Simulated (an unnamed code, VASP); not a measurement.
# Two plane-wave programs on CaSe

```
Ca Se
1.0
     0.00000    3.30000    3.30000
     3.30000    0.00000    3.30000
     3.30000    3.30000    0.00000
Ca Se
1 1
Direct
  0.00000 0.00000 0.00000
  0.81561 0.72813 0.72813
```

Change from the starting cell: all Se atoms moved -0.250 Å, as atom 2 towards its neighbour atom 1 (Ca) at 2.858 Å.

Alike in both runs: task single point; functional LDA; k mesh 6 × 6 × 6; occupations gaussian, width 0.05 eV; no spin polarisation.

|  | VASP | unnamed code |
| --- | --- | --- |
| version | VASP 6.6.1 | unnamed code |
| potentials or method | VASP PAW LDA potentials, release 64 (Ca_sv, Se), cutoff 520 eV | scalar-relativistic, plane waves, PAW |
| valence electrons in the cell | 16 | 26 |

The unnamed code gave:

| Item | Value |
| --- | --- |
| gap on the k mesh at the Fermi level (eV) | 2.70 |
| least direct gap on the mesh (eV) | 2.70 |
| pressure (GPa) | -2.2 |
| traceless stress, the component that is largest in VASP (GPa) | 1.02 |
| rms of the force components (eV/Å) | 0.317 |

Task: Estimate VASP's values.

Result: gap on the k mesh at the Fermi level (eV): 2.71; least direct gap on the mesh (eV): 2.71; pressure (GPa): -2.1; traceless stress, the component that is largest in VASP (GPa): 1.06; rms of the force components (eV/Å): 0.323.

LDA's correlation is that of Perdew and Zunger in VASP and of Perdew and Wang (1992) in the unnamed code. Atom by atom the forces differ by 0.005 eV/Å (rms over components). VASP's potentials hold 16 valence electrons a cell and the unnamed code's 26, so a difference there can come from the potentials and not from the codes.

Time and hardware:

|  | VASP | unnamed code |
| --- | --- | --- |
| wall time | not given | 3.2 s |
| run on | 1 core | 1 thread |
| processor | Intel Xeon 6975P-C | not recorded |
| launch command | `mpirun -np 1 vasp_std > vasp.out` | `dft run input.yaml --threads 1 --pin off --max-ram 1228MiB --backend cpu --events-out ev --progress --plain --runs-dir out` |

Each time is that of a single run on a host shared with other jobs, which can slow it. A time includes anything else that the run computed. The unnamed code was a development build.
